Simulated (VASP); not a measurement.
Crystal: BP.

```xyz
2
Lattice="0.0000 2.2690 2.2690 2.2690 0.0000 2.2690 2.2690 2.2690 0.0000" Properties=species:S:1:pos:R:3 pbc="T T T"
B     0.0000    0.0000    0.0000
P     3.4035    3.4035    3.4035
```

Base run:

* Program: VASP 6.6.1
* Functional: PBE
* Potentials or basis: VASP PAW PBE potentials, release 64 (B, P)
* Cutoff: 500 eV
* k mesh: 8 × 8 × 8
* Occupations: gaussian, width 0.01 eV
* Spin: no spin polarisation

Its results: band gap on the k mesh 1.27 eV (least direct gap 3.40 eV); pressure 0.9 GPa.

Problem. After a change of settings the same cell gave: band gap on the k mesh 1.48 eV (least direct gap 3.64 eV); pressure -0.7 GPa. Which change was it?
A. functional from PBE to RPBE
B. functional from PBE to r2SCAN; cutoff from 500 eV to 550 eV
C. functional from PBE to revPBE
D. functional from PBE to LDA; potentials or basis from VASP PAW PBE potentials, release 64 (B, P) to VASP PAW LDA potentials, release 64 (B, P)

Solution. B.

Caveats: the PAW data sets were made with another functional, which shifts forces and pressure a little (at least some runs).

Timing: 5 timed runs behind this (inputs of 2 atoms) needed 6.7 to 59 s of wall time each (median 6.9 s), on one MPI rank of Intel Xeon Platinum 8259CL (Skylake/Cascade Lake). Of these: LDA single point, 6.7 s; r2SCAN single point, 59 s. Each time covers all that its run computed. The hosts were shared with other jobs.
